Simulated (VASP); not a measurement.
Runs of VASP 6.6.1 on Sn. The structure is that of space group Fd-3m (No. 227), or close to it. The cells are those of the table. This isn't the form of Sn at room conditions, which is tetragonal (white tin).

```csv
level,cell,k mesh,grid for exact exchange (PRECFOCK),share of exact exchange,screening parameter,gap on the mesh (eV),pressure (GPa)
PBE,"a = 4.604 Å, angles 60.0°, 2 atoms",6 × 6 × 6,-,-,-,none,(a)
r2SCAN,"a = 4.604 Å, angles 60.0°, 2 atoms",6 × 6 × 6,-,-,-,none,1.2
PBE,"a = 4.658, b = 4.658, c = 4.645 Å, angles 60.1, 60.1, 59.8°, 2 atoms",6 × 6 × 6,-,-,-,none,1.3
PBE,"a = 4.573, b = 4.573, c = 4.499 Å, angles 60.5, 60.5, 58.9°, 2 atoms",6 × 6 × 6,-,-,-,none,4.7
r2SCAN,"a = 4.658, b = 4.658, c = 4.645 Å, angles 60.1, 60.1, 59.8°, 2 atoms",6 × 6 × 6,-,-,-,none,(b)
HSE06,"a = 4.604 Å, angles 60.0°, 2 atoms",4 × 4 × 4,Normal,0.25,0.2079 1/Å,none,1.5
```

Alike in all rows: task single point; potentials or basis VASP PAW PBE potentials, release 64 (Sn_d); no spin polarisation; cutoff (eV) 520; smearing fermi-dirac 0.02 eV.

Fill in the values left out.

(a) 2.8; (b) -0.3.

Caveats: some runs use coarse meshes; spin-orbit coupling is left out, which moves the levels of the heavy elements; the PAW data sets were made with another functional, which shifts forces and pressure a little (at least some runs); the cell stands under pressure (at least some runs).

A k mesh can miss the band edges, and the runs leave out spin-orbit coupling on Sn.

A gap of «none» marks levels without a gap at the run's occupations.

Wall-clock times with 2 atoms in the input: PBE single point (3 runs), 22 to 33 s each; r2SCAN single point (2 runs), 68 s to 2.3 min each; HSE06 single point, 37 min. They ran on one MPI rank of Intel Xeon Platinum 8259CL (Skylake/Cascade Lake). Launch command: `mpirun -np 1 vasp_std > vasp.out`. Each time covers all that its run computed. The hosts were shared, so the times are rough.
